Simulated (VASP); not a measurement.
Input of a VASP 6.6.1 run:

File POSCAR:

```
Ni
1.0
    0.0000000000      1.7796051196      1.7796051196
    1.7796051196      0.0000000000      1.7796051196
    1.7796051196      1.7796051196      0.0000000000
Ni
1
Direct
    0.0000000000      0.0000000000      0.0000000000
```

The input INCAR.step1:

```
PREC = Accurate
ENCUT = 520
ISMEAR = -1
SIGMA = 0.1
LREAL = F
LASPH = T
NELM = 100
NBANDS = 11
GGA = PE
ALGO = Normal
EDIFF = 1E-4
LWAVE = T
LCHARG = F
```

Contents of INCAR.step2:

```
PREC = Accurate
ENCUT = 520
EDIFF = 1E-7
ISMEAR = -1
SIGMA = 0.1
LREAL = F
LASPH = T
NELM = 100
ALGO = Normal
ISIF = 2
LWAVE = F
LCHARG = T
METAGGA = R2SCAN
LMIXTAU = T
LELF = T
LVHAR = T
NBANDS = 11
ISTART = 1
```

Contents of KPOINTS:

```
Automatic mesh
0
Gamma
  16 16 16
```

Potentials or basis: VASP PAW PBE potentials, release 64 (Ni).

The run is started by

```console
$ cat potpaw_PBE.64/Ni/POTCAR > POTCAR
$ cp INCAR.step1 INCAR
$ mpirun -np 1 vasp_std > vasp.out
$ cp INCAR.step2 INCAR
$ mpirun -np 1 vasp_std > vasp.out
```

**Question.** Predict the pressure.

**Answer.** -14.2 GPa.

**Question.** What does it give for the band gap on the k mesh?

**Answer.** Zero (bands 5 and 6 overlap by 1.01 eV).

Caveat: the cell stands under tension; the PAW data sets were made with another functional, which shifts forces and pressure a little; the run has no spin polarisation. Spin polarisation is off, so any magnetic state and its effect on volume and gap are missing.

Timing: the r2SCAN single point behind this needed 75 s of wall time on one MPI rank of AMD EPYC 7R13 (Zen 3). The host was shared, so the time is rough.
